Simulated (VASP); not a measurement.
A run of VASP 6.6.1:

INCAR

```
PREC = Accurate
ENCUT = 500
EDIFF = 1E-6
ISMEAR = 0
SIGMA = 0.1
LREAL = F
LASPH = T
NELM = 120
ALGO = Normal
ISIF = 2
LWAVE = F
LCHARG = F
GGA = PE
NBANDS = 48
GGA_COMPAT = F
```

Contents of KPOINTS:

```
regular mesh
0
Gamma
  4 4 4
```

The input POSCAR:

```
Ti4Pt3
1.0
    4.9773012500      0.0000000000      0.0000000000
    0.0000000000      4.9773012500      0.0000000000
    0.0000000000      0.0000000000      4.9773012500
Ti Pt
4 3
Direct
    0.5000000000      0.0000000000      0.0000000000
    0.0000000000      0.5000000000      0.0000000000
    0.0000000000      0.0000000000      0.5000000000
    0.0000000000      0.0000000000      0.0000000000
    0.0000000000      0.5000000000      0.5000000000
    0.5000000000      0.0000000000      0.5000000000
    0.5000000000      0.5000000000      0.0000000000
```

Potentials or basis: VASP PAW PBE potentials, release 64 (Ti_sv, Pt).

Run with:

```console
$ cat potpaw_PBE.64/Ti_sv/POTCAR potpaw_PBE.64/Pt/POTCAR > POTCAR
$ mpirun -np 1 vasp_std > vasp.out
```

Hardware: 1 thread of Intel Xeon 8481C, on a shared host.

Question: How long does it take, and how much memory?

Answer: It took 65 s on 1 thread of Intel Xeon 8481C, with other jobs on the host, peak memory 0.22 GiB. Counts: scf iterations 16, k points 10.
